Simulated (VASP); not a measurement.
Set up this calculation in VASP 6.6.1, as the native input.

* Task: single point
* Functional: r2SCAN
* Potentials or basis: VASP PAW PBE potentials, release 64 (Zr_sv)
* Cutoff: 550 eV
* k mesh: 18 × 18 × 18
* Occupations: fermi-dirac, width 0.05 eV
* Spin: collinear spin
* Starting moments: [-0.057] μB
* Dipole correction: no
* Further INCAR settings: ALGO = Normal; EDIFF = 1e-06; NBANDS = 16

Crystal: Zr.

```
Zr
1.0
     3.01698    0.00000    0.00000
     0.00000    3.01698    0.00000
     0.00000    0.00000    3.01698
Zr
1
Direct
  0.00000 0.00000 0.00000
```

This isn't the form of Zr at room conditions, which is hcp.

These files were run (other wordings do the same):

POSCAR

```
Zr
1.0
    3.0169752639      0.0000000000      0.0000000000
    0.0000000000      3.0169752639      0.0000000000
    0.0000000000      0.0000000000      3.0169752639
Zr
1
Direct
    0.0000000000      0.0000000000      0.0000000000
```

INCAR.step1

```
PREC     = Accurate       # precision mode
ENCUT    = 550            # plane-wave cutoff, eV
ISMEAR   = -1             # smearing method
SIGMA    = 0.05           # smearing width, eV
LREAL    = False          # projectors in reciprocal space
LASPH    = True           # aspherical terms in the spheres
NELM     = 200            # most SCF steps
ISPIN    = 2              # spin polarisation
MAGMOM   = -0.057         # initial moments
LMAXMIX  = 4              # l up to which the mixer works
NBANDS   = 16             # bands
GGA      = PE             # functional
ALGO     = Normal         # electronic algorithm
EDIFF    = 1E-5           # SCF threshold, eV
LWAVE    = True           # write WAVECAR
LCHARG   = False          # write CHGCAR
GGA_COMPAT= False
```

INCAR.step2

```
PREC     = Accurate       # precision mode
ENCUT    = 550            # plane-wave cutoff, eV
EDIFF    = 1E-6           # SCF threshold, eV
ISMEAR   = -1             # smearing method
SIGMA    = 0.05           # smearing width, eV
LREAL    = False          # projectors in reciprocal space
LASPH    = True           # aspherical terms in the spheres
NELM     = 200            # most SCF steps
ALGO     = Normal         # electronic algorithm
ISIF     = 2              # what is computed and relaxed
LWAVE    = False          # write WAVECAR
LCHARG   = False          # write CHGCAR
ISPIN    = 2              # spin polarisation
MAGMOM   = -0.057         # initial moments
LORBIT   = 11             # projections on sites
LMAXMIX  = 4              # l up to which the mixer works
METAGGA  = R2SCAN         # meta-GGA
LMIXTAU  = True         
NBANDS   = 16             # bands
ISTART   = 1            
GGA_COMPAT= False
```

KPOINTS

```
Automatic mesh
0
Gamma
  18 18 18
```

Potentials or basis: VASP PAW PBE potentials, release 64 (Zr_sv).

Command:

```bash
$ cat potpaw_PBE.64/Zr_sv/POTCAR > POTCAR
$ cp INCAR.step1 INCAR
$ mpirun -np 1 vasp_std > vasp.out
$ cp INCAR.step2 INCAR
$ mpirun -np 1 vasp_std > vasp.out
```

Results of the run:

```
Pressure                                              : -6.3 GPa
Band gap on the k mesh                                : zero (filled and empty bands overlap)
Net moment                                            : 0.00 μB per cell
Valence electrons inside the program's atomic spheres : Zr 9.84
```

Caveat: the cell stands under tension; the PAW data sets were made with another functional, which shifts forces and pressure a little.

Run time: 6.8 min on 1 thread of Oxide Virtual Turin-like Processor (shared host), peak memory 0.24 GiB.
